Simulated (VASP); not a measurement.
# LaH3 (Fm-3m) in VASP: a series of runs, part 2 of 2

VASP 6.6.1.

**4. Single point, PBEsol**

This run uses another cell than the first one, of 10.41 Å³/atom.

Contents of INCAR:

```
  PREC = Accurate
  ENCUT = 500
  EDIFF = 1E-6
  ISMEAR = -1
  SIGMA = 0.1
  LREAL = False
  LASPH = True
  NELM = 200
  ALGO = Normal
  ISIF = 2
  LWAVE = False
  LCHARG = False
  GGA = PS
  NBANDS = 15
  GGA_COMPAT = False
  LMAXMIX = 6
```

Contents of KPOINTS:

```
Automatic mesh
0
Gamma
  7 7 7
```

Contents of POSCAR:

```
LaH3
1.0
    3.8899725276      0.0000000000      0.0000000000
    1.9449862638      3.3688150289      0.0000000000
    1.9449862638      1.1229383430      3.1761492687
La H
1 3
Direct
    0.0000000000      0.0000000000      0.0000000000
    0.5000000000      0.5000000000      0.5000000000
    0.7500000000      0.7500000000      0.7500000000
    0.2500000000      0.2500000000      0.2500000000
```

Potentials or basis: VASP PAW PBE potentials, release 64 (La, H).

Launch:

```bash
> cat potpaw_PBE.64/La/POTCAR potpaw_PBE.64/H/POTCAR > POTCAR
> mpirun -np 1 vasp_std > vasp.out
```

OUTCAR:

```text
PREC = Accurate
   ENCUT = 500
   EDIFF = 1E-6
   ISMEAR = -1
   LREAL = False
   LASPH = True
   NELM = 200
   ISIF = 2
   GGA = PS

 ion  position               nearest neighbor table
   1  0.000  0.000  0.000-
   2  0.500  0.500  0.500-
   3  0.750  0.750  0.750-
   4  0.250  0.250  0.250-

  LATTYP: Found a face centered cubic cell.
 ALAT       =     5.5012519058

  Lattice vectors:

 A1 = (   3.8899725276,   0.0000000000,   0.0000000000)
 A2 = (   1.9449862638,   3.3688150289,   0.0000000000)
 A3 = (   1.9449862638,   1.1229383430,   3.1761492687)

Analysis of symmetry for initial positions (statically):
=====================================================================
 Subroutine PRICEL returns:
 Original cell was already a primitive cell.

 Routine SETGRP: Setting up the symmetry group for a
 face centered cubic supercell.

 Subroutine GETGRP returns: Found 48 space group operations
 (whereof 48 operations were pure point group operations)
 out of a pool of 48 trial point group operations.

The static configuration has the point symmetry O_h .

Analysis of symmetry for dynamics (positions and initial velocities):
=====================================================================
 Subroutine PRICEL returns:
 Original cell was already a primitive cell.

 Routine SETGRP: Setting up the symmetry group for a
 face centered cubic supercell.

 Subroutine GETGRP returns: Found 48 space group operations
 (whereof 48 operations were pure point group operations)
 out of a pool of 48 trial point group operations.

The dynamic configuration has the point symmetry O_h .

 Subroutine INISYM returns: Found 48 space group operations
 (whereof 48 operations are pure point group operations),
 and found     1 'primitive' translations

[... 118 lines left out ...]
   GGA     = PS    functional components
   LHFCALC =     F    Hartree Fock is set to
   AEXX    =    0.0000 exact exchange contribution
   IVDW    =     0    specifies the selected vdW correction
   LEPSILON=     F    determine dielectric tensor
   LRPA    =     F    only Hartree local field effects (RPA)
 non-spin polarized calculation
  energy-cutoff  :      500.00
  volume of cell :       41.62
 maximum number of plane-waves:      1067
   NGX = 15   NGY = 15   NGZ = 15

 number of electron      14.0000000 magnetization

 Free energy of the ion-electron system (eV)
  ---------------------------------------------------
  ext. energy  EPLUGINS =         0.00000000
  ---------------------------------------------------
  free energy    TOTEN  =       -17.70761964 eV

  energy without entropy =      -17.70297970  energy(sigma->0) =      -17.70529967

 E-fermi :   7.8663     XC(G=0): -10.3501

 val. band max:        7.5688566585   @ k =   0.1429  -0.0000   0.0000
 cond. band min:       8.1372377267   @ k =   0.4286   0.0000   0.0000
 fundamental gap:      0.5683810682
 Fermi energy:         7.8663002576

 k-point     1 :       0.0000    0.0000    0.0000
  band No.  band energies     occupation
      1     -25.2394      2.00000
      2      -8.4295      2.00000
      3      -8.4295      2.00000
      4      -8.4295      2.00000
      5      -0.1581      2.00000
      6       5.0077      2.00000
      7       8.2703      0.03460
      8       8.2703      0.03460
      9       8.2703      0.03460
     10       8.6003      0.00130
     11       9.4181      0.00000
     12       9.4181      0.00000
     13       9.4181      0.00000
     14      10.0911      0.00000
[... 329 lines left out ...]
      2      -9.3563      2.00000
      3      -9.2615      2.00000
      4      -8.8085      2.00000
      5       3.1932      2.00000
      6       3.2515      2.00000
      7       3.8782      2.00000
      8       8.6313      0.00095
      9       9.4979      0.00000
     10       9.5275      0.00000
     11       9.8827      0.00000
     12       9.9052      0.00000
     13       9.9506      0.00000
     14       9.9701      0.00000
     15      10.7203      0.00000

------------------------ aborting loop because EDIFF is reached ----------------------------------------

  FORCE on cell =-STRESS in cart. coord.  units (eV):
  Direction    XX          YY          ZZ          XY          YZ          ZX
  --------------------------------------------------------------------------------------
  -------------------------------------------------------------------------------------
  Total       -0.0619187     -0.0619187     -0.0619187      0.0000000     -0.0000000     -0.0000000
  in kB       -2.3834608     -2.3834608     -2.3834608      0.0000000     -0.0000000     -0.0000000
  external PRESSURE =      -2.3834608 kB  Pullay stress =       0.0000000 kB

 VOLUME and BASIS-vectors are now :
 -----------------------------------------------------------------------------
  energy-cutoff  :      500.00
  volume of cell :       41.62
      direct lattice vectors                 reciprocal lattice vectors
     3.889972528  0.000000000  0.000000000     0.257071224 -0.148420141 -0.104948888
     1.944986264  3.368815029  0.000000000     0.000000000  0.296840281 -0.104948888
     1.944986264  1.122938343  3.176149269     0.000000000  0.000000000  0.314846663

 POSITION                                       TOTAL-FORCE (eV/Angst)
 -----------------------------------------------------------------------------------
      0.00000      0.00000      0.00000         0.000000     -0.000000     -0.000000
      3.88997      2.24588      1.58807         0.000000     -0.000000     -0.000000
      5.83496      3.36882      2.38211         0.000000     -0.000000     -0.000000
      1.94499      1.12294      0.79404        -0.000000      0.000000      0.000000
 -----------------------------------------------------------------------------------
    total drift:                                0.000000      0.000000     -0.000000

  FREE ENERGIE OF THE ION-ELECTRON SYSTEM (eV)
  ---------------------------------------------------
  free  energy   TOTEN  =       -17.7076196354 eV

  energy  without entropy=      -17.7029797018  energy(sigma->0) =      -17.70529967
```

OSZICAR:

```text
N       E                     dE             d eps       ncg     rms          rms(c)
DAV:   1     0.933533291131E+02    0.93353E+02   -0.52352E+03   656   0.128E+03
DAV:   2    -0.104203521587E+02   -0.10377E+03   -0.89638E+02   750   0.193E+02
DAV:   3    -0.178109886912E+02   -0.73906E+01   -0.72993E+01   821   0.771E+01
DAV:   4    -0.183411445629E+02   -0.53016E+00   -0.52939E+00  1031   0.139E+01
DAV:   5    -0.183531409309E+02   -0.11996E-01   -0.11996E-01   839   0.191E+00    0.526E+00
DAV:   6    -0.178315385209E+02    0.52160E+00   -0.79010E-01  1000   0.519E+00    0.261E+00
DAV:   7    -0.177080628323E+02    0.12348E+00   -0.41783E-01   985   0.323E+00    0.641E-01
DAV:   8    -0.177066404965E+02    0.14223E-02   -0.25983E-02   967   0.169E+00    0.225E-01
DAV:   9    -0.177074160496E+02   -0.77555E-03   -0.44648E-03  1024   0.562E-01    0.105E-01
DAV:  10    -0.177075045476E+02   -0.88498E-04   -0.17777E-03  1007   0.347E-01    0.384E-02
DAV:  11    -0.177076012363E+02   -0.96689E-04   -0.52020E-04   994   0.128E-01    0.164E-02
DAV:  12    -0.177076206521E+02   -0.19416E-04   -0.13660E-04   950   0.734E-02    0.711E-03
DAV:  13    -0.177076197459E+02    0.90611E-06   -0.29706E-05  1065   0.453E-02    0.337E-03
DAV:  14    -0.177076196354E+02    0.11055E-06   -0.93885E-07   547   0.787E-03
   1 F= -.17707620E+02 E0= -.17705300E+02  d E =-.463993E-02
```

It took 25 s on 1 thread of Intel Xeon 8481C, shared host; peak memory 0.17 GiB.

What came out:

| Item | Value |
| --- | --- |
| Free energy | -17.7076 eV |
| Pressure | -0.2 GPa |
| Band gap on the k mesh | zero (bands 7 and 8 overlap by 0.13 eV) |

Levels at points of the mesh, in eV from the Fermi level:
```tsv
k point	band 5	band 6	band 7	band 8	band 9	band 10
(0.00, 0.00, 0.00)	-8.02	-2.86	0.40	0.40	0.40	0.73
```

Caveat: the PAW data sets were made with another functional, which shifts forces and pressure a little; spin-orbit coupling is left out, which moves the levels of the heavy elements.

**5. Summary**

| task | cell | gap on the mesh (eV) | pressure (GPa) |
| --- | --- | --- | --- |
| relaxation of cell and atoms | relaxed from a = 3.941 Å, angles 60.0°, 4 atoms | none | 0.0 |
| relaxation of cell and atoms | relaxed to 45 GPa from a = 3.941 Å, angles 60.0°, 4 atoms | none | 45.0 |
| single point | a = 3.890 Å, angles 60.0°, 4 atoms | none | -0.2 |

Alike in all rows: level PBEsol; potentials or basis VASP PAW PBE potentials, release 64 (La, H); no spin polarisation; k mesh 7 × 7 × 7; cutoff (eV) 500; smearing fermi-dirac 0.1 eV.

Caveats: the PAW data sets were made with another functional, which shifts forces and pressure a little; spin-orbit coupling is left out, which moves the levels of the heavy elements; the cell is relaxed towards a set pressure, so the run minimises the enthalpy, not the energy (at least some runs); the volume moved by over 15 % at a fixed basis, so the end points are rough (at least some runs).

Total energies depend on the potentials used, so only differences within one code and one set of settings carry meaning.

The gap in the log of VASP goes by the Fermi energy; the results here count the filled bands.